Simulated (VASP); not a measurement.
Wanted: the native input for a VASP 6.6.1 run.

| Item | Value |
| --- | --- |
| Task | single point |
| Functional | PBE |
| Dispersion | D3(BJ) |
| Potentials or basis | VASP PAW PBE potentials, release 64 (Bi_d) |
| Cutoff | 500 eV |
| k mesh | 4 × 4 × 4 |
| Occupations | gaussian, width 0.1 eV |
| Spin | no spin polarisation |
| Dipole correction | no |
| Further INCAR settings | ALGO = Normal; EDIFF = 1e-06; NBANDS = 38 |

The structure of Bi lies in POSCAR:

```
Bi
1.0
    4.6584121839      0.0000000000      0.0000000000
    0.0000000000      4.5263885800      0.0000000000
   -0.3459734563      0.0000000000      6.5119480672
Bi
4
Direct
    0.7501123100      0.7500000000      0.7511196700
    0.2498876900      0.2500000000      0.2488803300
    0.7486250800      0.7500000000      0.2512666200
    0.2513749200      0.2500000000      0.7487333800
```

One way to write it, as run:

INCAR

```
SYSTEM = Bi
PREC     = Accurate       ! precision mode
ENCUT    = 500            ! plane-wave cutoff, eV
EDIFF    = 1E-6           ! SCF threshold, eV
ISMEAR   = 0              ! smearing method
SIGMA    = 0.1            ! smearing width, eV
LREAL    = .False.        ! projectors in reciprocal space
LASPH    = .True.         ! aspherical terms in the spheres
NELM     = 120            ! most SCF steps
ALGO     = Normal         ! electronic algorithm
ISIF     = 2              ! what is computed and relaxed
LWAVE    = .False.        ! write WAVECAR
LCHARG   = .False.        ! write CHGCAR
GGA      = PE             ! functional
IVDW     = 12             ! dispersion correction
NBANDS   = 38             ! bands
GGA_COMPAT= .False.
```

KPOINTS

```
Automatic mesh
0
Gamma
  4 4 4
  0 0 0
```

Potentials or basis: VASP PAW PBE potentials, release 64 (Bi_d).

The run is started by

```sh
$ cat potpaw_PBE.64/Bi_d/POTCAR > POTCAR
$ mpirun -np 1 vasp_std > vasp.out
```

Results of the run:

```json
{
 "Pressure": "-1.3 GPa",
 "Largest force": "0.014 eV/Å",
 "Band gap on the k mesh": "zero (bands 30 and 31 overlap by 0.34 eV)",
 "Dispersion energy per atom": "-0.465 eV"
}
```

Caveat: spin-orbit coupling is left out, which moves the levels of the heavy elements.

Wall time 110 s on 1 thread of Intel Xeon 8481C, with other jobs on the host, peak memory 0.29 GiB.
